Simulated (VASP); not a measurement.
# Si in VASP: a series of runs

Runs on Si. Level: PBE. Tasks: single point.

Everything below comes from runs of VASP 6.6.1. Logs are shortened: lines on timing, memory, paths and dates and some standing lists are left out, and cuts for length are marked.

## 1. The cell of the first run

The cell holds a disordered packing, 20 atoms: a = 7.285 Å, b = 7.472 Å, c = 7.157 Å, α = 90.92°, β = 93.86°, γ = 89.77°.

## 2. Single point, PBE

Contents of INCAR:

```
PREC = Accurate
ENCUT = 400
EDIFF = 1E-6
ISMEAR = -1
SIGMA = 0.218
LREAL = Auto
LASPH = True
NELM = 120
ALGO = Normal
ISIF = 2
LWAVE = False
LCHARG = False
GGA = PE
NBANDS = 56
ISYM = -1
GGA_COMPAT = False
```

Contents of KPOINTS:

```
explicit points
1
Reciprocal
  0.25000000   0.25000000   0.25000000 1
```

Contents of POSCAR:

```
Si
1.0
    7.2812860000      0.0138440000     -0.2431290000
    0.0138440000      7.4715990000     -0.0584000000
   -0.2431290000     -0.0584000000      7.1523540000
Si
20
Direct
    0.1773726438      1.3301987724      0.6792699357
    0.3006379087      0.6238876344      1.0507578109
    0.7799460211      0.0662157993      0.0296827448
    0.3494263798      0.4442447443      0.3776206518
    0.6503420761      0.8654693084      0.4784752581
    0.8881903894      0.6332187544      0.0251493168
    0.0150816676      0.7648555798      0.3473283560
    0.2093244149      0.8576347922      0.8306702531
   -0.0587956501      0.3387341369      0.8995491758
    0.4793071700      0.3220387954      0.6504155889
    0.0333715730      0.1702140067      0.3291232642
    0.9240439613      0.0112766573      0.5932384556
    0.5071940753      1.0180499679      0.7136252913
    0.5269732659      0.2904140121      0.0131928120
    0.9717571605      0.4923110175      0.4899060240
    0.3456487424      0.7303640293      0.5511868529
    0.6188792796      0.7668430533     -0.1291857010
    0.6428530107      0.6320743504      0.1542763895
    0.4470113671     -0.0603845373      0.1872324789
    0.2291855631      0.1680236165      1.0177385286
```

Potentials or basis: VASP PAW PBE potentials, release 64 (Si).

Launch:

```sh
$ cat potpaw_PBE.64/Si/POTCAR > POTCAR
$ mpirun -np 1 vasp_std > vasp.out
```

OUTCAR:

```text
PREC = Accurate
   ENCUT = 400
   EDIFF = 1E-6
   ISMEAR = -1
   LREAL = Auto
   LASPH = True
   NELM = 120
   ISIF = 2
   GGA = PE
   ISYM = -1

 ion  position               nearest neighbor table
   1  0.177  0.330  0.679-  10 2.22  15 2.30   9 2.41   4 2.72  20 2.73  11 2.89  12 3.05
   2  0.301  0.624  0.051-   8 2.43  18 2.55   4 2.72  19 2.73  17 2.94   6 3.00  14 3.00
   3  0.780  0.066  0.030-  14 2.48   9 2.57  17 2.73  11 2.83  19 2.91  13 2.93
   4  0.349  0.444  0.378-  10 2.31  16 2.46   2 2.72   1 2.72  15 2.94  11 3.09  18 3.11
   5  0.650  0.865  0.478-  13 2.32  12 2.37  16 2.53  19 2.54  18 2.88  17 2.94   7 2.97
   6  0.888  0.633  0.025-  18 2.07   9 2.40  17 2.41   7 2.61   2 3.00
   7  0.015  0.765  0.347-  15 2.32   6 2.61  12 2.64  16 2.74   5 2.97  11 3.04  18 3.12
   8  0.209  0.858  0.831-   2 2.43  16 2.47  20 2.66  13 2.67  12 2.84  19 3.04  17 3.05
   9  0.941  0.339  0.900-   6 2.40   1 2.41  20 2.55   3 2.57
  10  0.479  0.322  0.650-   1 2.22   4 2.31  13 2.33  14 2.61
  11  0.033  0.170  0.329-  12 2.43  15 2.70  20 2.73   3 2.83   1 2.89   7 3.04   4 3.09
  12  0.924  0.011  0.593-   5 2.37  11 2.43   7 2.64   8 2.84   1 3.05
  13  0.507  0.018  0.714-  17 2.32   5 2.32  10 2.33  16 2.67   8 2.67   3 2.93  14 2.93
  14  0.527  0.290  0.013-  20 2.36   3 2.48  10 2.61  18 2.84  13 2.93  19 3.00   2 3.00
  15  0.972  0.492  0.490-   1 2.30   7 2.32  11 2.70   4 2.94
  16  0.346  0.730  0.551-   4 2.46   8 2.47   5 2.53  13 2.67   7 2.74  17 2.94
  17  0.619  0.767  0.871-  18 2.28  13 2.32   6 2.41   3 2.73   5 2.94  19 2.94  16 2.94   2 2.94
                             8 3.05
  18  0.643  0.632  0.154-   6 2.07  17 2.28   2 2.55  19 2.72  14 2.84   5 2.88   4 3.11   7 3.12

  19  0.447  0.940  0.187-   5 2.54  20 2.59  18 2.72   2 2.73   3 2.91  17 2.94  14 3.00   8 3.04

  20  0.229  0.168  0.018-  14 2.36   9 2.55  19 2.59   8 2.66  11 2.73   1 2.73

IMPORTANT INFORMATION: All symmetrisations will be switched off!
NOSYMM: (Re-)initialisation of all symmetry stuff for point group C_1.

----------------------------------------------------------------------------------------

                                     Primitive cell

  volume of cell :     388.6410

  direct lattice vectors                    reciprocal lattice vectors
     7.281286000  0.013844000 -0.243129000     0.137494796 -0.000218244  0.004672060
     0.013844000  7.471599000 -0.058400000    -0.000218244  0.133849048  0.001085478
    -0.243129000 -0.058400000  7.152354000     0.004672060  0.001085478  0.139981789

  length of vectors
     7.285357176  7.471840057  7.156723413     0.137574324  0.133853627  0.140063941

  position of ions in fractional coordinates (direct lattice)
     0.177372644  0.330198772  0.679269936
     0.300637909  0.623887634  0.050757811
     0.779946021  0.066215799  0.029682745
     0.349426380  0.444244744  0.377620652
     0.650342076  0.865469308  0.478475258
     0.888190389  0.633218754  0.025149317
     0.015081668  0.764855580  0.347328356
     0.209324415  0.857634792  0.830670253
     0.941204350  0.338734137  0.899549176
     0.479307170  0.322038795  0.650415589
     0.033371573  0.170214007  0.329123264
     0.924043961  0.011276657  0.593238456
     0.507194075  0.018049968  0.713625291
     0.526973266  0.290414012  0.013192812
     0.971757160  0.492311018  0.489906024
     0.345648742  0.730364029  0.551186853
     0.618879280  0.766843053  0.870814299
     0.642853011  0.632074350  0.154276389
     0.447011367  0.939615463  0.187232479
     0.229185563  0.168023617  0.017738529

  ion indices of the primitive-cell ions
   primitive index   ion index
                 1           1
                 2           2
                 3           3
                 4           4
                 5           5
                 6           6
                 7           7
                 8           8
                 9           9
                10          10
                11          11
                12          12
                13          13
                14          14
                15          15
                16          16
                17          17
                18          18
                19          19
                20          20

----------------------------------------------------------------------------------------

 KPOINTS: explicit points

Read explicit list of k-points.

 Found      1 k-points:

 Following reciprocal coordinates:
            Coordinates               Weight
  0.250000  0.250000  0.250000      1.000000
   k-points           NKPTS =      1   k-points in BZ     NKDIM =      1   number of bands    NBANDS=     56
   number of dos      NEDOS =    301   number of ions     NIONS =     20
   total plane-waves  NPLWV = 115200
   dimension x,y,z NGX =    48 NGY =   50 NGZ =   48
   dimension x,y,z NGXF=    96 NGYF=  100 NGZF=   96
   ions per type =              20
   NGX,Y,Z   is equivalent  to a cutoff of  10.95, 11.12, 11.15 a.u.
   NGXF,Y,Z  is equivalent  to a cutoff of  21.91, 22.25, 22.30 a.u.
 SYSTEM =  unknown system
   PREC   = accura    normal or accurate (medium, high low for compatibility)
   ISTART =      0    job   : 0-new  1-cont  2-samecut
   ICHARG =      2    charge: 1-file 2-atom 10-const
   ISPIN  =      1    spin polarized calculation?
   LNONCOLLINEAR =      F non collinear calculations
   LSORBIT =      F    spin-orbit coupling
   LASPH  =      T    aspherical Exc in radial PAW
   ENCUT  =  400.0 eV  29.40 Ry    5.42 a.u.  11.88 12.18 11.67*2*pi/ulx,y,z
   NELM   =    120;   NELMIN=  2; NELMDL= -5     # of ELM steps
   EDIFF  = 0.1E-05   stopping-criterion for ELM
   LREAL  =      T    real-space projection
   EDIFFG = 0.1E-04   stopping-criterion for IOM
   NSW    =      0    number of steps for IOM
   IBRION =     -1    ionic relax: 0-MD 1-quasi-New 2-CG
   NFREE  =      0    steps in history (QN), initial steepest desc. (CG)
   ISIF   =      2    stress and relaxation
   ISYM   =     -1    0-nonsym 1-usesym 2-fastsym
   POTIM  = 0.5000    time-step for ionic-motion
   TEBEG  =    0.0;   TEEND  =   0.0 temperature during run
   PSTRESS=    0.0 pullay stress
   NELECT =      80.0000    total number of electrons
   NUPDOWN=      -1.0000    fix difference up-down
   EMIN   =  10.00;   EMAX   =-10.00  energy-range for DOS
   EFERMI =   0.00;   METHOD = LEGACY
   ISMEAR =    -1;   SIGMA  =   0.22  broadening in eV -4-tet -1-fermi 0-gaus
   EFERMI_NEDOS =   21; number of points for ismear=-14 and -15
   IALGO  =     38    algorithm
   IMIX   =      4    mixing-type and parameters
     AMIX     =   0.40;   BMIX     =  1.00
     AMIX_MAG =   1.60;   BMIX_MAG =  1.00
  volume/ion in A,a.u.               =      19.43       131.13
  Fermi-wavevector in a.u.,A,eV,Ry     =   0.966619  1.826645 12.712633  0.934352
  Thomas-Fermi vector in A             =   2.096436
   LORBIT       =      0    0 simple, 1 ext, 2 COOP (PROOUT), +10 PAW based schemes
   GGA     = PE    functional components
   LHFCALC =     F    Hartree Fock is set to
   AEXX    =    0.0000 exact exchange contribution
   IVDW    =     0    specifies the selected vdW correction
   LEPSILON=     F    determine dielectric tensor
   LRPA    =     F    only Hartree local field effects (RPA)
 non-spin polarized calculation
  energy-cutoff  :      400.00
  volume of cell :      388.64
 maximum number of plane-waves:      7064
 NGX is ok and might be reduce to    48

 number of electron      79.9999999 magnetization

 Free energy of the ion-electron system (eV)
  ---------------------------------------------------
  ext. energy  EPLUGINS =         0.00000000
  ---------------------------------------------------
  free energy    TOTEN  =       -94.40775296 eV

  energy without entropy =      -92.83734938  energy(sigma->0) =      -93.62255117

 E-fermi :   6.3125     XC(G=0):  -9.7434

 val. band max:        6.1917271269   @ k =   0.2500   0.2500   0.2500
 cond. band min:       6.4500715948   @ k =   0.2500   0.2500   0.2500
 fundamental gap:      0.2583444680
 Fermi energy:         6.3124562975

 k-point     1 :       0.2500    0.2500    0.2500
  band No.  band energies     occupation
      1      -6.1443      2.00000
      2      -5.1982      2.00000
      3      -4.9239      2.00000
      4      -4.0591      2.00000
      5      -3.7736      2.00000
      6      -3.4526      2.00000
      7      -2.7802      2.00000
      8      -2.2369      2.00000
      9      -1.8382      2.00000
     10      -1.4319      2.00000
     11      -1.2708      2.00000
     12      -1.0277      2.00000
     13      -0.6690      2.00000
     14      -0.5505      2.00000
     15      -0.1094      2.00000
     16       0.3622      2.00000
     17       0.7754      2.00000
     18       0.8752      2.00000
     19       1.3745      2.00000
     20       1.8470      2.00000
     21       2.2712      2.00000
     22       2.5105      2.00000
     23       2.8067      2.00000
     24       2.8888      2.00000
     25       3.0799      2.00000
     26       3.3348      2.00000
     27       3.5151      1.99999
     28       3.6535      1.99999
     29       3.8494      1.99998
     30       4.1005      1.99992
     31       4.2255      1.99986
     32       4.3599      1.99974
     33       4.6235      1.99914
     34       4.7607      1.99838
     35       5.2711      1.98329
     36       5.4814      1.95676
     37       5.6349      1.91443
     38       5.8747      1.76325
     39       5.9827      1.63889
     40       6.1917      1.27004
     41       6.4501      0.69445
     42       6.5477      0.50727
     43       6.8162      0.18051
     44       7.1363      0.04467
     45       7.2516      0.02657
     46       7.4113      0.01286
     47       7.5345      0.00733
     48       7.8385      0.00182
     49       8.1260      0.00049
     50       8.3165      0.00020
     51       8.4558      0.00011
     52       8.6285      0.00005
 [bands above 52 left out]

------------------------ aborting loop because EDIFF is reached ----------------------------------------

  FORCE on cell =-STRESS in cart. coord.  units (eV):
  Direction    XX          YY          ZZ          XY          YZ          ZX
  --------------------------------------------------------------------------------------
  -------------------------------------------------------------------------------------
  Total       -2.2040335     -6.9712211      0.8598154      2.0521607     -2.7598271      3.8223692
  in kB       -9.0861563    -28.7389476      3.5445998      8.4600586    -11.3774222     15.7577658
  external PRESSURE =     -11.4268347 kB  Pullay stress =       0.0000000 kB

 VOLUME and BASIS-vectors are now :
 -----------------------------------------------------------------------------
  energy-cutoff  :      400.00
  volume of cell :      388.64
      direct lattice vectors                 reciprocal lattice vectors
     7.281286000  0.013844000 -0.243129000     0.137494796 -0.000218244  0.004672060
     0.013844000  7.471599000 -0.058400000    -0.000218244  0.133849048  0.001085478
    -0.243129000 -0.058400000  7.152354000     0.004672060  0.001085478  0.139981789

 POSITION                                       TOTAL-FORCE (eV/Angst)
 -----------------------------------------------------------------------------------
      1.13092      2.42990      4.79597        -1.051463     -0.584523      0.178241
      2.18533      4.66264      0.25351        -0.372742      0.192991      0.119070
      5.67271      0.50380      0.01881        -0.194591      0.611662      0.087761
      2.45861      3.30200      2.58998        -0.513968      0.296897     -0.698953
      4.63098      6.44750      3.21356        -0.292596     -1.079378     -1.904468
      6.46982      4.74198     -0.07305         4.780777      0.335516     -1.436946
      0.03596      5.69462      2.43588         0.233668      0.513089      0.172041
      1.33406      6.36229      5.84027        -0.000354      0.668600     -0.675373
      6.63916      2.49138      6.18528         0.016163     -0.701209     -0.285640
      3.33630      2.37480      4.51666         1.698544      0.593029      1.097309
      0.16532      1.25301      2.33595        -0.328753      0.847845      0.214908
      6.58415      0.06240      4.01773         1.604413      0.311684      0.109247
      3.51977      0.10021      4.97973        -0.794127      0.718009      0.662968
      3.83786      2.17638     -0.05072         0.234634      0.131361     -0.255548
      6.96335      3.66319      3.23897        -0.469749     -1.133509     -0.843784
      2.39287      5.42958      3.81559        -0.440544     -0.499356     -0.248830
      4.30513      5.68726      6.03312        -0.431959      0.238887     -0.887678
      4.65204      4.72250      0.91023        -3.811917     -0.596663      3.919147
      3.22230      7.01568      1.17560         0.537009     -0.327974      0.263429
      1.66678      1.25754      0.06134        -0.402445     -0.536958      0.413099
 -----------------------------------------------------------------------------------
    total drift:                                0.000505     -0.002792      0.001564

  FREE ENERGIE OF THE ION-ELECTRON SYSTEM (eV)
  ---------------------------------------------------
  free  energy   TOTEN  =       -94.4077529592 eV

  energy  without entropy=      -92.8373493797  energy(sigma->0) =      -93.62255117
```

Run time: 60 s. Hardware: 1 thread of Intel Xeon 8259CL, shared host; peak memory 0.27 GiB.

Results:

| Property | Result |
| --- | --- |
| Free energy | -94.4078 eV |
| Pressure | -1.1 GPa |
| Largest force | 5.500 eV/Å |

Forces in eV/Å, atoms in the order of the input:
```
Si  -1.051 -0.585  0.178
Si  -0.373  0.193  0.119
Si  -0.195  0.612  0.088
Si  -0.514  0.297 -0.699
Si  -0.293 -1.079 -1.904
Si   4.781  0.336 -1.437
Si   0.234  0.513  0.172
Si   0.000  0.669 -0.675
Si   0.016 -0.701 -0.286
Si   1.699  0.593  1.097
Si  -0.329  0.848  0.215
Si   1.604  0.312  0.109
Si  -0.794  0.718  0.663
Si   0.235  0.131 -0.256
Si  -0.470 -1.134 -0.844
Si  -0.441 -0.499 -0.249
Si  -0.432  0.239 -0.888
Si  -3.812 -0.597  3.919
Si   0.537 -0.328  0.263
Si  -0.402 -0.537  0.413
```

Stress tensor (GPa, compression positive):
```
-0.91  0.85  1.58
 0.85 -2.87 -1.14
 1.58 -1.14  0.35
```

Levels at points of the mesh, in eV from the Fermi level:
```
           k point  band 36  band 37  band 38  band 39  band 40  band 41  band 42  band 43  band 44  band 45
(0.25, 0.25, 0.25)    -0.83    -0.68    -0.44    -0.33    -0.12     0.14     0.24     0.50     0.82     0.94
```

Caveat: the atoms stand as in a frame of molecular dynamics.

(Part 1 of 2 ends here.)
